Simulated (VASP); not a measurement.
# GaP (Imm2) in VASP: G0W0 quasiparticle levels with PBEsol

Aim: the G0W0 quasiparticle levels of GaP with PBEsol.

Everything below comes from runs of VASP 6.6.1. Logs are shortened: lines on timing, memory, paths and dates and some standing lists are left out, and cuts for length are marked.

## Step 1: The cell of the first run

It takes space group Imm2 (No. 44, orthorhombic). Conventional cell: a = 3.826 Å, b = 3.884 Å, c = 5.493 Å, α = 90.00°, β = 90.00°, γ = 90.00°. Within 3.1 Å of Ga (site symmetry mm2) lie 4 P at 2.36 to 2.37 Å. P (site symmetry mm2) has 4 Ga at 2.36 to 2.37 Å within 3.1 Å.

## Step 2: G0W0 quasiparticle levels, PBEsol

The input, POSCAR:

```
GaP
1.0
   -0.0205754061      2.7260561090      2.7466315152
    2.7260561090     -0.0205754061      2.7466315152
    2.7054807029      2.7054807029      0.0000000000
Ga P
1 1
Direct
   -0.0010095043     -0.0010095043      0.0010095043
    0.2510095043      0.2510095043      0.2489904957
```

The input, INCAR.step1:

```
SYSTEM = GaP
ALGO = Normal
EDIFF = 1E-8
ENCUT = 500
GGA = PS
ISMEAR = 0
LASPH = .TRUE.
LCHARG = .FALSE.
LREAL = .FALSE.
LWAVE = .TRUE.
NELM = 60
PREC = Accurate
SIGMA = 0.01
```

The input, INCAR.step2:

```
SYSTEM = GaP
ALGO = Exact
EDIFF = 1E-8
ENCUT = 500
GGA = PS
ISMEAR = 0
ISTART = 1
LASPH = .TRUE.
LCHARG = .FALSE.
LOPTICS = .TRUE.
LREAL = .FALSE.
LWAVE = .TRUE.
NBANDS = 232
NELM = 1
PREC = Accurate
SIGMA = 0.01
```

The input, INCAR.step3:

```
SYSTEM = GaP
ALGO = EVGW0
EDIFF = 1E-8
ENCUT = 500
ENCUTGW = 180.0
GGA = PS
ISMEAR = 0
ISTART = 1
LASPH = .TRUE.
LCHARG = .FALSE.
LREAL = .FALSE.
LWAVE = .FALSE.
NBANDS = 232
NBANDSGW = 17
NELMGW = 1
NOMEGA = 96
OMEGAMAX = 20
PREC = Accurate
PRECFOCK = Fast
SIGMA = 0.01
```

The input, KPOINTS:

```
k-points
0
G
  4 4 4
  0 0 0
```

Potentials or basis: VASP PAW PBE potentials, release 64 (Ga_d_GW, P_GW).

Command:

```sh
> cat potpaw_PBE.64/Ga_d_GW/POTCAR potpaw_PBE.64/P_GW/POTCAR > POTCAR
> cp INCAR.step1 INCAR
> mpirun -np 1 vasp_std > vasp.out
> cp INCAR.step2 INCAR
> mpirun -np 1 vasp_std > vasp.out
> cp INCAR.step3 INCAR
> mpirun -np 1 vasp_std > vasp.out
```

OUTCAR:

```text
SYSTEM = GaP
   EDIFF = 1E-8
   ENCUT = 500
   ENCUTGW = 180.0
   GGA = PS
   ISMEAR = 0
   ISTART = 1
   LASPH = .TRUE.
   LREAL = .FALSE.
   NELMGW = 1
   PREC = Accurate
   PRECFOCK = Fast

 ion  position               nearest neighbor table
   1  0.999  0.999  0.001-   2 2.36   2 2.36   2 2.37   2 2.37
   2  0.251  0.251  0.249-   1 2.36   1 2.36   1 2.37   1 2.37

  LATTYP: Found a body centered orthorhombic cell.
 ALAT       =     3.8261275028
 B/A-ratio  =     1.0152101666
 C/A-ratio  =     1.4357239863

  Lattice vectors:

 A1 = (   0.0205754061,  -2.7260561090,  -2.7466315152)
 A2 = (  -0.0205754061,   2.7260561090,  -2.7466315152)
 A3 = (   2.7260561090,  -0.0205754061,   2.7466315152)

Analysis of symmetry for initial positions (statically):
=====================================================================
 Subroutine PRICEL returns:
 Original cell was already a primitive cell.

 Routine SETGRP: Setting up the symmetry group for a
 body centered orthorhombic supercell.

 Subroutine GETGRP returns: Found  4 space group operations
 (whereof  4 operations were pure point group operations)
 out of a pool of  8 trial point group operations.

The static configuration has the point symmetry C_2v.

Analysis of symmetry for dynamics (positions and initial velocities):
=====================================================================
 Subroutine PRICEL returns:
 Original cell was already a primitive cell.

 Routine SETGRP: Setting up the symmetry group for a
 body centered orthorhombic supercell.

 Subroutine GETGRP returns: Found  4 space group operations
 (whereof  4 operations were pure point group operations)
 out of a pool of  8 trial point group operations.

The dynamic configuration has the point symmetry C_2v.

 Subroutine INISYM returns: Found  4 space group operations
 (whereof  4 operations are pure point group operations),
 and found     1 'primitive' translations

----------------------------------------------------------------------------------------

                                     Primitive cell
[... 45 lines left out ...]

 Following reciprocal coordinates:
            Coordinates               Weight
  0.000000  0.000000  0.000000      1.000000
  0.250000  0.000000  0.000000      4.000000
  0.500000  0.000000  0.000000      2.000000
  0.250000  0.250000  0.000000      2.000000
  0.500000  0.250000  0.000000      4.000000
 -0.250000  0.250000  0.000000      2.000000
[... 10 lines left out ...]
  0.250000  0.250000  0.500000      2.000000
 -0.250000  0.250000  0.500000      2.000000
   k-points           NKPTS =     18   k-points in BZ     NKDIM =     64   number of bands    NBANDS=    232
   number of dos      NEDOS =    301   number of ions     NIONS =      2
   total plane-waves  NPLWV =  21952
   dimension x,y,z NGX =    28 NGY =   28 NGZ =   28
   dimension x,y,z NGXF=    56 NGYF=   56 NGZF=   56
   ions per type =               1   1
   NGX,Y,Z   is equivalent  to a cutoff of  12.03, 12.03, 12.17 a.u.
   NGXF,Y,Z  is equivalent  to a cutoff of  24.06, 24.06, 24.33 a.u.
 SYSTEM =  GaP
   PREC   = accura    normal or accurate (medium, high low for compatibility)
   ISTART =      1    job   : 0-new  1-cont  2-samecut
   ICHARG =      0    charge: 1-file 2-atom 10-const
   ISPIN  =      1    spin polarized calculation?
   LNONCOLLINEAR =      F non collinear calculations
   LSORBIT =      F    spin-orbit coupling
   LASPH  =      T    aspherical Exc in radial PAW
   ENCUT  =  500.0 eV  36.75 Ry    6.06 a.u.   7.06  7.06  6.98*2*pi/ulx,y,z
   NELM   =     60;   NELMIN=  2; NELMDL=  0     # of ELM steps
   EDIFF  = 0.1E-07   stopping-criterion for ELM
   LREAL  =      F    real-space projection
   EDIFFG = 0.1E-06   stopping-criterion for IOM
   NSW    =      0    number of steps for IOM
   IBRION =     -1    ionic relax: 0-MD 1-quasi-New 2-CG
   NFREE  =      0    steps in history (QN), initial steepest desc. (CG)
   ISIF   =      0    stress and relaxation
   ISYM   =      3    0-nonsym 1-usesym 2-fastsym
   POTIM  = 0.5000    time-step for ionic-motion
   TEBEG  =    0.0;   TEEND  =   0.0 temperature during run
   PSTRESS=    0.0 pullay stress
   NELECT =      18.0000    total number of electrons
   NUPDOWN=      -1.0000    fix difference up-down
   EMIN   =  10.00;   EMAX   =-10.00  energy-range for DOS
   EFERMI =   0.00;   METHOD = LEGACY
   ISMEAR =     0;   SIGMA  =   0.01  broadening in eV -4-tet -1-fermi 0-gaus
   EFERMI_NEDOS =   21; number of points for ismear=-14 and -15
   IALGO  =     38    algorithm
   IMIX   =      4    mixing-type and parameters
     AMIX     =   0.40;   BMIX     =  1.00
     AMIX_MAG =   1.60;   BMIX_MAG =  1.00
  volume/ion in A,a.u.               =      20.41       137.73
  Fermi-wavevector in a.u.,A,eV,Ry     =   1.246065  2.354721 21.125456  1.552677
  Thomas-Fermi vector in A             =   2.380259
   LORBIT       =      0    0 simple, 1 ext, 2 COOP (PROOUT), +10 PAW based schemes
   GGA     = PS    functional components
   LHFCALC =     T    Hartree Fock is set to
   PRECFOCK=fast      Normal, Fast or Accurate (Low or Medium for compatibility)
   ENCUT4O =  -1.0   cutoff for four orbital integrals eV
   NKREDX  =     1    reduce k-point grid by
   NKREDY  =     1    reduce k-point grid by
   NKREDZ  =     1    reduce k-point grid by
   AEXX    =    1.0000 exact exchange contribution
   HFSCREEN=    0.0000 screening length (either q_TF or 0.3 A-1)
   HFSCREENC=   0.0000 screening length for correlation (either q_TF or 0.3 A-1)
   ENCUTFOCK=  -1.0 apply spherical cutoff to Coloumb kernel
   IVDW    =     0    specifies the selected vdW correction
   LEPSILON=     F    determine dielectric tensor
   LRPA    =     F    only Hartree local field effects (RPA)
   LRPAFORCE           =     F    calculate RPA forces
   ENCUTGW             = 180.0    cutoff for response function in eV
   ENCUTGWSOFT         = 144.0    soft cutoff for Coulomb kernel in GW response function in eV
   ENCUTLF             =  -1.0    cutoff for local field effects
   NELMGW              =     1    number of iterations in solving QP/BSE equation
   NELMHF              =     1    number of iterations in the inner HF iteration
   NKREDLFX            =     1    NKREDLFY  =   1   NKREDLFZ  =   1
 non-spin polarized calculation
 Gauss-broadening in eV      SIGMA  =   0.01
  energy-cutoff  :      500.00
  volume of cell :       40.82
 maximum number of plane-waves:      1048
  NGX = 16; NGY = 16; NGZ = 16
   NGX = 15   NGY = 15   NGZ = 13
 maximum number of plane-waves:       243

 QP shifts <psi_nk| G(iteration)W_0 |psi_nk>: iteration 1
 for sc-GW calculations column KS-energies equals QP-energies in previous step
 and V_xc(KS)=  KS-energies - (<T + V_ion + V_H > + <T+V_H+V_ion>^1  + <V_x>^1)

 k-point   1 :       0.0000    0.0000    0.0000
  band No.  KS-energies  QP-energies   sigma(KS)   V_xc(KS)     V^pw_x(r,r')   Z            occupation Imag(sigma)

      1     -10.3419     -12.5633     -24.9079     -21.6491     -34.9768       0.6817       2.0000       0.1728
      2     -10.3396     -12.5617     -24.9100     -21.6512     -34.9806       0.6819       2.0000       0.1733
      3     -10.3396     -12.5617     -24.9100     -21.6512     -34.9806       0.6819       2.0000       0.1733
      4     -10.2438     -12.5020     -25.0662     -21.7705     -35.1125       0.6852       2.0000       0.1406
      5     -10.2438     -12.5020     -25.0662     -21.7705     -35.1125       0.6852       2.0000       0.1406
      6      -8.2319      -8.7337     -12.1669     -11.3866     -18.6003       0.6430       2.0000       0.9577
[... 353 lines left out ...]
      3     -10.2825     -12.5215     -25.0124     -21.7418     -35.0928       0.6846       2.0000       0.1643
      4     -10.2601     -12.5060     -25.0329     -21.7457     -35.0828       0.6832       2.0000       0.1444
      5     -10.2343     -12.4908     -25.0695     -21.7804     -35.1269       0.6861       2.0000       0.1393
      6      -5.1571      -5.7342     -13.6361     -12.8020     -19.2328       0.6919       2.0000       0.6386
[... 9 lines left out ...]
     16      17.8891      18.1208     -10.9441     -11.2604      -4.0229       0.7326       0.0000      -0.6515
     17      17.9748      18.0511     -10.2576     -10.3593      -3.6958       0.7506       0.0000      -0.6422
```

OUTCAR.step1:

```text
SYSTEM = GaP
   EDIFF = 1E-8
   ENCUT = 500
   GGA = PS
   ISMEAR = 0
   LASPH = .TRUE.
   LREAL = .FALSE.
[... 501 lines left out ...]
      2.70548      2.70548      5.48772        -0.000000     -0.000000      0.006154
      1.35274      1.35274      1.37886         0.000000      0.000000     -0.006154
 -----------------------------------------------------------------------------------
    total drift:                                0.000008      0.000008     -0.000215

  FREE ENERGIE OF THE ION-ELECTRON SYSTEM (eV)
  ---------------------------------------------------
  free  energy   TOTEN  =        -9.7592214262 eV

  energy  without entropy=       -9.7592214262  energy(sigma->0) =       -9.75922143
```

Run time: 12 min. Hardware: 1 thread of Intel Xeon 8259CL, shared host; peak memory 0.65 GiB.

Results:

```
Quasiparticle gap                                   : 2.05 eV
Least direct quasiparticle gap                      : 2.50 eV
Band gap of the starting levels on the mesh         : 1.39 eV
Least direct gap of the starting levels on the mesh : 1.59 eV
```

Caveat: the k points lie up to 0.50 Å⁻¹ apart; bands, screening cutoff and mesh are small and nothing is extrapolated, so the quasiparticle values aren't converged.
